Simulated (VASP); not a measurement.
# AlN (F-43m) in VASP: settings compared

Aim: see how the results for AlN move with the level of theory and the settings. Levels: r2SCAN, PBE. Tasks: single point.

Program: VASP 6.6.1. These are calculated values, not measurements. Logs are shortened: lines on timing, memory, paths and dates and some standing lists are left out, and cuts for length are marked.

## (1) The cell of the first run

The structure is cubic, space group F-43m (No. 216). The conventional cell has a = 4.370 Å, b = 4.370 Å, c = 4.370 Å, α = 90.00°, β = 90.00°, γ = 90.00°. Within 2.5 Å of Al (site symmetry -43m) lie 4 N at 1.89 Å. N (site symmetry -43m) has 4 Al at 1.89 Å within 2.5 Å.

## (2) Single point, r2SCAN

File POSCAR:

```
AlN
1.0
    0.0000000000      2.1848764125      2.1848764125
    2.1848764125      0.0000000000      2.1848764125
    2.1848764125      2.1848764125      0.0000000000
Al N
1 1
Direct
    0.0000000000      0.0000000000      0.0000000000
    0.2500000000      0.2500000000      0.2500000000
```

File INCAR.step1:

```
PREC     = Accurate       # precision mode
ENCUT    = 660            # plane-wave cutoff, eV
ISMEAR   = 0              # smearing method
SIGMA    = 0.01           # smearing width, eV
LREAL    = F              # projectors in reciprocal space
LASPH    = T              # aspherical terms in the spheres
NELM     = 120            # most SCF steps
NBANDS   = 11             # bands
GGA      = PE             # functional
ALGO     = Normal         # electronic algorithm
EDIFF    = 1E-5           # SCF threshold, eV
LWAVE    = T              # write WAVECAR
LCHARG   = F              # write CHGCAR
GGA_COMPAT= F
```

File INCAR.step2:

```
PREC     = Accurate       # precision mode
ENCUT    = 660            # plane-wave cutoff, eV
EDIFF    = 1E-6           # SCF threshold, eV
ISMEAR   = 0              # smearing method
SIGMA    = 0.01           # smearing width, eV
LREAL    = F              # projectors in reciprocal space
LASPH    = T              # aspherical terms in the spheres
NELM     = 120            # most SCF steps
ALGO     = Normal         # electronic algorithm
ISIF     = 2              # what is computed and relaxed
LWAVE    = F              # write WAVECAR
LCHARG   = F              # write CHGCAR
METAGGA  = R2SCAN         # meta-GGA
LMIXTAU  = T            
NBANDS   = 11             # bands
ISTART   = 1            
GGA_COMPAT= F
```

File KPOINTS:

```
Automatic mesh
0
Gamma
  6 6 6
```

Potentials or basis: VASP PAW PBE potentials, release 64 (Al, N).

Run with:

```
$ cat potpaw_PBE.64/Al/POTCAR potpaw_PBE.64/N/POTCAR > POTCAR
$ cp INCAR.step1 INCAR
$ mpirun -np 1 vasp_std > vasp.out
$ cp INCAR.step2 INCAR
$ mpirun -np 1 vasp_std > vasp.out
```

OUTCAR:

```text
PREC = Accurate
   ENCUT = 660
   EDIFF = 1E-6
   ISMEAR = 0
   LREAL = F
   LASPH = T
   NELM = 120
   ISIF = 2
   METAGGA = R2SCAN
   ISTART = 1

 ion  position               nearest neighbor table
   1  0.000  0.000  0.000-   2 1.89   2 1.89   2 1.89   2 1.89
   2  0.250  0.250  0.250-   1 1.89   1 1.89   1 1.89   1 1.89

  LATTYP: Found a face centered cubic cell.
 ALAT       =     4.3697528250

  Lattice vectors:

 A1 = (   0.0000000000,   2.1848764125,   2.1848764125)
 A2 = (   2.1848764125,   0.0000000000,   2.1848764125)
 A3 = (   2.1848764125,   2.1848764125,   0.0000000000)

Analysis of symmetry for initial positions (statically):
=====================================================================
 Subroutine PRICEL returns:
 Original cell was already a primitive cell.

 Routine SETGRP: Setting up the symmetry group for a
 face centered cubic supercell.

 Subroutine GETGRP returns: Found 24 space group operations
 (whereof 24 operations were pure point group operations)
 out of a pool of 48 trial point group operations.

The static configuration has the point symmetry T_d .

Analysis of symmetry for dynamics (positions and initial velocities):
=====================================================================
 Subroutine PRICEL returns:
 Original cell was already a primitive cell.

 Routine SETGRP: Setting up the symmetry group for a
 face centered cubic supercell.

 Subroutine GETGRP returns: Found 24 space group operations
 (whereof 24 operations were pure point group operations)
 out of a pool of 48 trial point group operations.

The dynamic configuration has the point symmetry T_d .

 Subroutine INISYM returns: Found 24 space group operations
 (whereof 24 operations are pure point group operations),
 and found     1 'primitive' translations

----------------------------------------------------------------------------------------

                                     Primitive cell

  volume of cell :      20.8598

  direct lattice vectors                    reciprocal lattice vectors
     0.000000000  2.184876412  2.184876412    -0.228845896  0.228845896  0.228845896
     2.184876412  0.000000000  2.184876412     0.228845896 -0.228845896  0.228845896
     2.184876412  2.184876412  0.000000000     0.228845896  0.228845896 -0.228845896
[... 79 lines left out ...]
   IBRION =     -1    ionic relax: 0-MD 1-quasi-New 2-CG
   NFREE  =      0    steps in history (QN), initial steepest desc. (CG)
   ISIF   =      2    stress and relaxation
   ISYM   =      2    0-nonsym 1-usesym 2-fastsym
   POTIM  = 0.5000    time-step for ionic-motion
   TEBEG  =    0.0;   TEEND  =   0.0 temperature during run
   PSTRESS=    0.0 pullay stress
   NELECT =       8.0000    total number of electrons
   NUPDOWN=      -1.0000    fix difference up-down
   EMIN   =  10.00;   EMAX   =-10.00  energy-range for DOS
   EFERMI =   0.00;   METHOD = LEGACY
   ISMEAR =     0;   SIGMA  =   0.01  broadening in eV -4-tet -1-fermi 0-gaus
   EFERMI_NEDOS =   21; number of points for ismear=-14 and -15
   IALGO  =     38    algorithm
   IMIX   =      4    mixing-type and parameters
     AMIX     =   0.40;   BMIX     =  1.00
     AMIX_MAG =   1.60;   BMIX_MAG =  1.00
  volume/ion in A,a.u.               =      10.43        70.38
  Fermi-wavevector in a.u.,A,eV,Ry     =   1.189418  2.247675 19.248378  1.414716
  Thomas-Fermi vector in A             =   2.325526
   LORBIT       =      0    0 simple, 1 ext, 2 COOP (PROOUT), +10 PAW based schemes
   METAGGA = R2SCAN    functional components
   LHFCALC =     F    Hartree Fock is set to
   AEXX    =    0.0000 exact exchange contribution
   IVDW    =     0    specifies the selected vdW correction
   LEPSILON=     F    determine dielectric tensor
   LRPA    =     F    only Hartree local field effects (RPA)
 non-spin polarized calculation
 Gauss-broadening in eV      SIGMA  =   0.01
  energy-cutoff  :      660.00
  volume of cell :       20.86
 maximum number of plane-waves:       821
 NGX is ok and might be reduce to    28
   NGX = 13   NGY = 13   NGZ = 13

 number of electron       7.9999999 magnetization

 Free energy of the ion-electron system (eV)
  ---------------------------------------------------
  ext. energy  EPLUGINS =         0.00000000
  ---------------------------------------------------
  free energy    TOTEN  =       -19.17738896 eV

  energy without entropy =      -19.17738896  energy(sigma->0) =      -19.17738896

 E-fermi :   5.7849     XC(G=0): -11.4126

 val. band max:        5.6835753803   @ k =   0.0000   0.0000   0.0000
 cond. band min:       9.6155311399   @ k =   0.5000   0.5000   0.0000
 fundamental gap:      3.9319557595
 Fermi energy:         5.7848714145

 k-point     1 :       0.0000    0.0000    0.0000
  band No.  band energies     occupation
      1     -10.0520      2.00000
      2       5.6836      2.00000
      3       5.6836      2.00000
      4       5.6836      2.00000
      5      10.5636      0.00000
      6      19.1911      0.00000
      7      19.1911      0.00000
      8      19.1911      0.00000
      9      24.2060      0.00000
     10      24.2060      0.00000
     11      25.9146      0.00000
[... 197 lines left out ...]
 k-point    16 :      -0.3333    0.5000    0.1667
  band No.  band energies     occupation
      1      -7.3764      2.00000
      2       1.3395      2.00000
      3       2.8758      2.00000
      4       3.1945      2.00000
      5      11.5669      0.00000
      6      16.9026      0.00000
      7      19.6248      0.00000
      8      19.8457      0.00000
      9      23.4788      0.00000
     10      27.1075      0.00000
     11      31.5537      0.00000

------------------------ aborting loop because EDIFF is reached ----------------------------------------

  FORCE on cell =-STRESS in cart. coord.  units (eV):
  Direction    XX          YY          ZZ          XY          YZ          ZX
  --------------------------------------------------------------------------------------
  -------------------------------------------------------------------------------------
  Total       -0.0464332     -0.0464332     -0.0464332      0.0000000      0.0000000      0.0000000
  in kB       -3.5663895     -3.5663895     -3.5663895      0.0000000      0.0000000      0.0000000
  external PRESSURE =      -3.5663895 kB  Pullay stress =       0.0000000 kB

 VOLUME and BASIS-vectors are now :
 -----------------------------------------------------------------------------
  energy-cutoff  :      660.00
  volume of cell :       20.86
      direct lattice vectors                 reciprocal lattice vectors
     0.000000000  2.184876412  2.184876412    -0.228845896  0.228845896  0.228845896
     2.184876412  0.000000000  2.184876412     0.228845896 -0.228845896  0.228845896
     2.184876412  2.184876412  0.000000000     0.228845896  0.228845896 -0.228845896

 POSITION                                       TOTAL-FORCE (eV/Angst)
 -----------------------------------------------------------------------------------
      0.00000      0.00000      0.00000        -0.000000     -0.000000      0.000000
      1.09244      1.09244      1.09244         0.000000      0.000000     -0.000000
 -----------------------------------------------------------------------------------
    total drift:                                0.000000      0.000000      0.000000

  FREE ENERGIE OF THE ION-ELECTRON SYSTEM (eV)
  ---------------------------------------------------
  free  energy   TOTEN  =       -19.1773889563 eV

  energy  without entropy=      -19.1773889563  energy(sigma->0) =      -19.17738896
```

OUTCAR.step1:

```text
PREC = Accurate
   ENCUT = 660
   ISMEAR = 0
   LREAL = F
   LASPH = T
[... 434 lines left out ...]
 -----------------------------------------------------------------------------------
      0.00000      0.00000      0.00000        -0.000000     -0.000000     -0.000000
      1.09244      1.09244      1.09244         0.000000      0.000000      0.000000
 -----------------------------------------------------------------------------------
    total drift:                                0.000000      0.000000      0.000000

  FREE ENERGIE OF THE ION-ELECTRON SYSTEM (eV)
  ---------------------------------------------------
  free  energy   TOTEN  =       -14.8428723606 eV

  energy  without entropy=      -14.8428723606  energy(sigma->0) =      -14.84287236
```

Wall time 24 s (1 thread of Intel Xeon 8481C, shared host); peak memory 0.15 GiB.

Results:

```yaml
Free_energy: -19.1774 eV
Pressure: -0.4 GPa
Band_gap_on_the_k_mesh: 3.93 eV (least direct gap 4.88 eV)
```

Caveat: the structure was generated, so it needn't be the stable form of AlN; the PAW data sets were made with another functional, which shifts forces and pressure a little.

## (3) Single point, PBE

File INCAR:

```
SYSTEM = AlN
ALGO     = Normal         ! electronic algorithm
EDIFF    = 1E-6           ! SCF threshold, eV
ENCUT    = 600            ! plane-wave cutoff, eV
GGA      = PE             ! functional
GGA_COMPAT= .False.      
ISIF     = 2              ! what is computed and relaxed
ISMEAR   = 0              ! smearing method
LASPH    = .True.         ! aspherical terms in the spheres
LCHARG   = .False.        ! write CHGCAR
LREAL    = .False.        ! projectors in reciprocal space
LWAVE    = .False.        ! write WAVECAR
NBANDS   = 11             ! bands
NELM     = 120            ! most SCF steps
PREC     = Accurate       ! precision mode
SIGMA    = 0.01           ! smearing width, eV
```

File KPOINTS:

```
k-points
0
Gamma
  10 10 10
  0 0 0
```

POSCAR is that of step 2.

Potentials or basis: VASP PAW PBE potentials, release 64 (Al, N).

Run with:

```
$ cat potpaw_PBE.64/Al/POTCAR potpaw_PBE.64/N/POTCAR > POTCAR
$ mpirun -np 1 vasp_std > vasp.out
```

It took 10 s on 1 thread of Intel Xeon 8481C, shared host; peak memory 0.15 GiB.

Results (log left out):

| Quantity | Value |
| --- | --- |
| Free energy | -14.8427 eV |
| Pressure | 4.2 GPa |
| Band gap on the k mesh | 3.32 eV (least direct gap 4.19 eV) |

Levels at points of the mesh, in eV from the valence-band top:
| k point | band 1 | band 2 | band 3 | band 4 | band 5 | band 6 | band 7 | band 8 | band 9 |
| --- | --- | --- | --- | --- | --- | --- | --- | --- | --- |
| (0.00, 0.00, 0.00) | -14.97 | 0.00 | 0.00 | 0.00 | 4.19 | 12.55 | 12.55 | 12.55 | 17.68 |
| (0.50, 0.00, 0.00) | -12.93 | -5.85 | -0.48 | -0.48 | 7.37 | 9.86 | 11.14 | 11.14 | 17.97 |
| (0.50, 0.50, 0.00) | -12.30 | -4.90 | -1.77 | -1.77 | 3.32 | 8.61 | 13.94 | 15.72 | 15.72 |

Caveat: the cell stands under pressure; the structure was generated, so it needn't be the stable form of AlN. A k mesh can miss the band edges.
